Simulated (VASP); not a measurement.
A run of VASP 6.6.1 is set up as follows.

INCAR

```
PREC = Accurate
ENCUT = 600
EDIFF = 1E-6
ISMEAR = 0
SIGMA = 0.2
LREAL = False
LASPH = True
NELM = 200
ALGO = Normal
ISIF = 2
LWAVE = False
LCHARG = True
GGA = PE
LELF = True
LVHAR = True
NBANDS = 33
GGA_COMPAT = False
LMAXMIX = 6
```

The input KPOINTS:

```
regular mesh
0
Gamma
  5 5 5
```

The input POSCAR:

```
Dy2Ti
1.0
    0.0000000000      3.5654065029      3.5654065029
    3.5654065029      0.0000000000      3.5654065029
    3.5654065029      3.5654065029      0.0000000000
Dy Ti
2 1
Direct
    0.7500000000      0.7500000000      0.7500000000
    0.2500000000      0.2500000000      0.2500000000
    0.5000000000      0.5000000000      0.5000000000
```

Potentials or basis: VASP PAW PBE potentials, release 64 (Dy, Ti_sv).

Command:

```console
$ cat potpaw_PBE.64/Dy/POTCAR potpaw_PBE.64/Ti_sv/POTCAR > POTCAR
$ mpirun -np 1 vasp_std > vasp.out
```

(1) What does it give for the pressure?

(2) What does it give for the band gap on the k mesh?

Results:

(1) 0.0 GPa.

(2) zero (bands 26 and 27 overlap by 0.05 eV).

Caveat: spin-orbit coupling is left out, which moves the levels of the heavy elements; semilocal functionals describe open f shells poorly, which spoils levels, moments and volumes.

Timing: the PBE single point behind this (3 atoms in its input) took 4.3 min (wall time) on one MPI rank of Intel Xeon 8481C. The host was shared with other jobs.
